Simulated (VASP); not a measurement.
# Mn2FeSe3 (P-3m1) in VASP: further runs, part 2 of 2

VASP 6.6.1. Earlier steps stand in the parts before.

**3. Single point, PBE, collinear spin, ferrimagnetic start**

INCAR

```
ALGO = Normal
EDIFF = 1E-6
ENCUT = 520
GGA = PE
ISIF = 2
ISMEAR = -1
ISPIN = 2
LASPH = True
LCHARG = False
LMAXMIX = 4
LORBIT = 11
LREAL = False
LWAVE = False
MAGMOM = 0 0 0 3 -4 4
NBANDS = 39
NELM = 150
PREC = Accurate
SIGMA = 0.05
```

KPOINTS

```
k-points
0
Gamma
  9 9 3
```

POSCAR

```
Mn2FeSe3
1.0
    3.5257490756      0.0000000000      0.0000000000
   -1.7628745378      3.0533882668      0.0000000000
    0.0000000000      0.0000000000      8.5645230000
Se Fe Mn
3 1 2
Direct
    0.0000000000      0.0000000000      0.5000000000
    0.6666666667      0.3333333333      0.8394020000
    0.3333333333      0.6666666667      0.1605980000
    0.0000000000      0.0000000000      0.0000000000
    0.6666666667      0.3333333333      0.3332160000
    0.3333333333      0.6666666667      0.6667840000
```

Potentials or basis: VASP PAW PBE potentials, release 64 (Se, Fe, Mn_pv).

The run is started by

```console
$ cat potpaw_PBE.64/Se/POTCAR potpaw_PBE.64/Fe/POTCAR potpaw_PBE.64/Mn_pv/POTCAR > POTCAR
$ mpirun -np 1 vasp_std > vasp.out
```

OUTCAR:

```text
EDIFF = 1E-6
   ENCUT = 520
   GGA = PE
   ISIF = 2
   ISMEAR = -1
   ISPIN = 2
   LASPH = True
   LORBIT = 11
   LREAL = False
   NELM = 150
   PREC = Accurate

 ion  position               nearest neighbor table
   1  0.000  0.000  0.500-   5 2.49   6 2.49   6 2.49   5 2.49   5 2.49   6 2.49
   2  0.667  0.333  0.839-   4 2.46   4 2.46   4 2.46   6 2.52   6 2.52   6 2.52
   3  0.333  0.667  0.161-   4 2.46   4 2.46   4 2.46   5 2.52   5 2.52   5 2.52
   4  0.000  0.000  0.000-   2 2.46   3 2.46   3 2.46   2 2.46   2 2.46   3 2.46
   5  0.667  0.333  0.333-   1 2.49   1 2.49   1 2.49   3 2.52   3 2.52   3 2.52
   6  0.333  0.667  0.667-   1 2.49   1 2.49   1 2.49   2 2.52   2 2.52   2 2.52

  LATTYP: Found a hexagonal cell.
 ALAT       =     3.5257490756
 C/A-ratio  =     2.4291357145

  Lattice vectors:

 A1 = (   3.5257490756,   0.0000000000,   0.0000000000)
 A2 = (  -1.7628745378,   3.0533882668,   0.0000000000)
 A3 = (   0.0000000000,   0.0000000000,   8.5645230000)
[... 2187 lines left out ...]
  -------------------------------------------------------------------------------------
  Total       10.0283818     10.0283818     11.0995232     -0.0000000      0.0000000      0.0000000
  in kB      174.2628564    174.2628564    192.8760449     -0.0000000      0.0000000      0.0000000
  external PRESSURE =     180.4672526 kB  Pullay stress =       0.0000000 kB

 VOLUME and BASIS-vectors are now :
 -----------------------------------------------------------------------------
  energy-cutoff  :      520.00
  volume of cell :       92.20
      direct lattice vectors                 reciprocal lattice vectors
     3.525749076  0.000000000  0.000000000     0.283627671  0.163752512  0.000000000
    -1.762874538  3.053388267  0.000000000     0.000000000  0.327505025  0.000000000
     0.000000000  0.000000000  8.564523000     0.000000000  0.000000000  0.116760735

 POSITION                                       TOTAL-FORCE (eV/Angst)
 -----------------------------------------------------------------------------------
      0.00000      0.00000      4.28226         0.000000      0.000000      0.127540
      1.76287      1.01780      7.18908         0.000000      0.000000     -0.056037
     -0.00000      2.03559      1.37545         0.000000      0.000000     -0.149798
      0.00000      0.00000      0.00000         0.000000      0.000000     -0.267757
      1.76287      1.01780      2.85384        -0.000000      0.000000     -0.203996
     -0.00000      2.03559      5.71069         0.000000     -0.000000      0.550048
 -----------------------------------------------------------------------------------
    total drift:                                0.000000     -0.000000      0.000137

  FREE ENERGIE OF THE ION-ELECTRON SYSTEM (eV)
  ---------------------------------------------------
  free  energy   TOTEN  =       -37.0405632800 eV

  energy  without entropy=      -36.9900859704  energy(sigma->0) =      -37.01532463

 total charge

# of ion       s       p       d       tot
------------------------------------------
    1        1.444   2.489   0.085   4.018
    2        1.455   2.420   0.090   3.965
    3        1.445   2.446   0.087   3.978
    4        0.371   0.412   6.349   7.131
    5        0.268   6.228   5.120  11.616
    6        0.276   6.234   5.096  11.606
--------------------------------------------------
tot          5.258  20.229  16.826  42.313

 magnetization (x)

# of ion       s       p       d       tot
------------------------------------------
    1       -0.001   0.002  -0.001  -0.001
    2        0.024  -0.014   0.016   0.025
    3       -0.001   0.015  -0.007   0.008
    4        0.026   0.021   2.411   2.458
    5       -0.017  -0.014  -3.658  -3.690
    6        0.039   0.030   3.543   3.613
--------------------------------------------------
tot          0.069   0.040   2.304   2.413
```

OSZICAR:

```text
N       E                     dE             d eps       ncg     rms          rms(c)
DAV:   1     0.538444411921E+03    0.53844E+03   -0.26192E+04  5060   0.146E+03
DAV:   2     0.770446625041E+01   -0.53074E+03   -0.50400E+03  4850   0.411E+02
[... 14 lines left out ...]
DAV:  17    -0.370404218444E+02   -0.11214E-03   -0.14085E-03  6504   0.280E-01    0.150E-01
DAV:  18    -0.370405731528E+02   -0.15131E-03   -0.78689E-04  6968   0.237E-01    0.786E-02
DAV:  19    -0.370405581746E+02    0.14978E-04   -0.12275E-04  7081   0.851E-02    0.322E-02
DAV:  20    -0.370405589412E+02   -0.76657E-06   -0.24886E-05  6600   0.378E-02    0.238E-02
DAV:  21    -0.370405627698E+02   -0.38286E-05   -0.18117E-05  5901   0.340E-02    0.161E-02
DAV:  22    -0.370405632800E+02   -0.51020E-06   -0.49476E-06  4148   0.198E-02
   1 F= -.37040563E+02 E0= -.37015325E+02  d E =-.504773E-01  mag=     2.4775
```

stdout:

```text
POSCAR found type information on POSCAR SeFeMn
 POSCAR found :  3 types and       6 ions
 scaLAPACK will be used
 LDA part: xc-table for (Slater+PW92), standard interpolation
 POSCAR, INCAR and KPOINTS ok, starting setup
 FFT: planning ... GRIDC
 FFT: planning ... GRID_SOFT
 FFT: planning ... GRID
 WAVECAR not read
 entering main loop
```

Wall time 3.8 min (1 thread of AMD EPYC 9R14 (Zen 4), shared host); peak memory 0.34 GiB.

Results:

* Free energy: -37.0406 eV
* Pressure: 18.0 GPa
* Largest force: 0.550 eV/Å
* Net moment: 2.48 μB per cell
* Site moments: Se -0.00, +0.03, +0.01; Fe +2.46; Mn -3.69, +3.61 μB
* Valence electrons inside the program's atomic spheres: Se 4.02, 3.96, 3.98; Fe 7.13; Mn 11.62, 11.61

Forces in eV/Å, atoms in the order of the input:
```
Se   0.000  0.000  0.128
Se   0.000  0.000 -0.056
Se   0.000  0.000 -0.150
Fe   0.000  0.000 -0.268
Mn   0.000  0.000 -0.204
Mn   0.000  0.000  0.550
```

Caveat: the cell stands under pressure; semilocal functionals often make such compounds metallic where correlation or magnetic order opens a gap, which also shifts bond lengths.

**4. Single point, PBE, collinear spin, ferrimagnetic start**

INCAR

```
PREC = Accurate
ENCUT = 520
EDIFF = 1E-6
ISMEAR = -1
SIGMA = 0.05
LREAL = F
LASPH = T
NELM = 150
ALGO = Normal
ISIF = 2
LWAVE = F
LCHARG = F
ISPIN = 2
MAGMOM = 0 0 0 3 -2 4
LORBIT = 11
LMAXMIX = 4
GGA = PE
NBANDS = 39
```

KPOINTS

```
regular mesh
0
Gamma
  9 9 3
```

POSCAR is that of step 3.

The run is started by

```console
$ cat potpaw_PBE.64/Se/POTCAR potpaw_PBE.64/Fe/POTCAR potpaw_PBE.64/Mn_pv/POTCAR > POTCAR
$ mpirun -np 1 vasp_std > vasp.out
```

Wall time 3.9 min (1 thread of AMD EPYC 9R14 (Zen 4), shared host); peak memory 0.34 GiB.

It converged, with:

* Free energy: -37.0406 eV
* Pressure: 18.0 GPa
* Largest force: 0.550 eV/Å
* Net moment: 2.48 μB per cell
* Site moments: Se -0.00, +0.03, +0.01; Fe +2.46; Mn -3.69, +3.61 μB
* Valence electrons inside the program's atomic spheres: Se 4.02, 3.96, 3.98; Fe 7.13; Mn 11.62, 11.61

Forces on the atoms (eV/Å):
```
Se   0.000  0.000  0.128
Se   0.000  0.000 -0.055
Se   0.000  0.000 -0.151
Fe   0.000  0.000 -0.267
Mn   0.000  0.000 -0.204
Mn   0.000  0.000  0.550
```

Stress tensor (GPa, compression positive):
```
17.42  0.00  0.00
 0.00 17.42  0.00
 0.00  0.00 19.28
```

Levels at points of the mesh, in eV from the Fermi level:
Spin up:
| k point | band 23 | band 24 | band 25 | band 26 | band 27 | band 28 | band 29 | band 30 | band 31 | band 32 |
| --- | --- | --- | --- | --- | --- | --- | --- | --- | --- | --- |
| (0.00, 0.00, 0.00) | -2.01 | -1.29 | -1.29 | -1.19 | 0.42 | 0.42 | 0.53 | 1.10 | 1.10 | 2.56 |
Spin down:
```
           k point  band 22  band 23  band 24  band 25  band 26  band 27  band 28  band 29
(0.00, 0.00, 0.00)    -1.25    -1.17    -0.66    -0.66    -0.30     0.28     0.28     0.47
```

Caveat: the cell stands under pressure; semilocal functionals often make such compounds metallic where correlation or magnetic order opens a gap, which also shifts bond lengths. With open d or f shells a metallic result of PBE can be an artefact of self-interaction; +U or a hybrid may open a gap.
